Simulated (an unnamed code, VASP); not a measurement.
# Two plane-wave programs on SiNi

File INCAR:

```
SYSTEM = SiNi
ALGO = Normal
EDIFF = 1E-7
ENCUT = 520
GGA = PS
ISIF = 2
ISMEAR = -1
ISPIN = 2
LASPH = .TRUE.
LCHARG = .TRUE.
LELF = .TRUE.
LMAXMIX = 4
LORBIT = 11
LREAL = .FALSE.
LVHAR = .TRUE.
LWAVE = .FALSE.
MAGMOM = 1.5 1.5 1.5 1.5 0 0 0 0
NBANDS = 42
NELM = 150
NUPDOWN = 6.0
PREC = Accurate
SIGMA = 0.05
```

KPOINTS

```
k-points
0
G
  5 7 4
  0 0 0
```

The input POSCAR:

```
SiNi
1.0
    5.1731000000      0.0000000000      0.0000000000
    0.0000000000      3.3381000000      0.0000000000
    0.0000000000      0.0000000000      5.6049000000
Ni Si
4 4
Direct
    0.9922100000      0.7500000000      0.8124800000
    0.5077900000      0.2500000000      0.3124800000
    0.4922100000      0.7500000000      0.6875200000
    0.0077900000      0.2500000000      0.1875200000
    0.6787200000      0.2500000000      0.9175000000
    0.8212800000      0.7500000000      0.4175000000
    0.1787200000      0.2500000000      0.5825000000
    0.3212800000      0.7500000000      0.0825000000
```

Contents of input.yaml:

```yaml
crystal:
  lattice:
    - [5.1731, 0.0, 0.0]
    - [0.0, 3.3381, 0.0]
    - [0.0, 0.0, 5.6049]
  atoms:
    - { symbol: Ni, position: [0.99221, 0.75, 0.81248], spin: 1.5 }
    - { symbol: Ni, position: [0.50779, 0.25, 0.31248], spin: 1.5 }
    - { symbol: Ni, position: [0.49221, 0.75, 0.68752], spin: 1.5 }
    - { symbol: Ni, position: [0.00779, 0.25, 0.18752], spin: 1.5 }
    - { symbol: Si, position: [0.67872, 0.25, 0.9175] }
    - { symbol: Si, position: [0.82128, 0.75, 0.4175] }
    - { symbol: Si, position: [0.17872, 0.25, 0.5825] }
    - { symbol: Si, position: [0.32128, 0.75, 0.0825] }
hamiltonian:
  xc: pbesol
  pseudopotentials: { kind: paw }
magnetization:
  spin_polarized: true
  initial_magnetization: 6.0
  spin_locking: { lock_magnetization: hard }
kpoints:
  mp_grid: { grid: [5, 7, 4] }
scf:
  occupations: { method: fermi_dirac, width: 0.05 }
  lower_state_search: "off"
output:
  forces: true
  stress: true
  eigenvalues: true
  write_density: true
  write_potential: true
  elf: true
  volumetric_format: npy
```

Alike in both runs: task single point; functional PBEsol; k mesh 5 × 7 × 4; occupations fermi-dirac, width 0.05 eV; collinear spin; fixed moment 6 μB.

|  | VASP | unnamed code |
| --- | --- | --- |
| version | VASP 6.6.1 | unnamed code |
| potentials or method | VASP PAW PBE potentials, release 64 (Ni, Si) | unnamed-code PAW |
| plane-wave cutoff (eV) | 520 | 420 |
| valence electrons in the cell | 56 | 88 |

|  | VASP | unnamed code | unnamed code less VASP |
| --- | --- | --- | --- |
| pressure (GPa) | 9.3 | 9.1 | -0.17 |
| traceless stress, the component that is largest in VASP (GPa) | -1.48 | -1.58 | -0.099 |
| rms of the force components (eV/Å) | 0.208 | 0.206 | -0.0016 |
| net moment per atom (μB) | 0.75 | 0.75 | 0.000 |
| size of the moment on the site where the two differ most (μB) | 0.96 | 0.90 | -0.063 |

VASP's potentials were made for PBE, not for PBEsol. Site moments also hang on the region over which each program counts them. Atom by atom the forces differ by 0.004 eV/Å (rms over components). VASP's potentials hold 56 valence electrons a cell and the unnamed code's 88, so a difference there can come from the potentials and not from the codes.

Time and hardware:

- unnamed code: 12 s of wall time on 4 threads of an Arm Neoverse V2, started by `dft run input.yaml --threads 4 --pin off --max-ram 11264MiB --backend cpu --events-out ev --progress --plain --runs-dir out`.

Each run was timed once on a host shared with other jobs, which can slow it. A run may also have computed things that aren't shown. The unnamed code was a development build. These times show the scale of the cost.
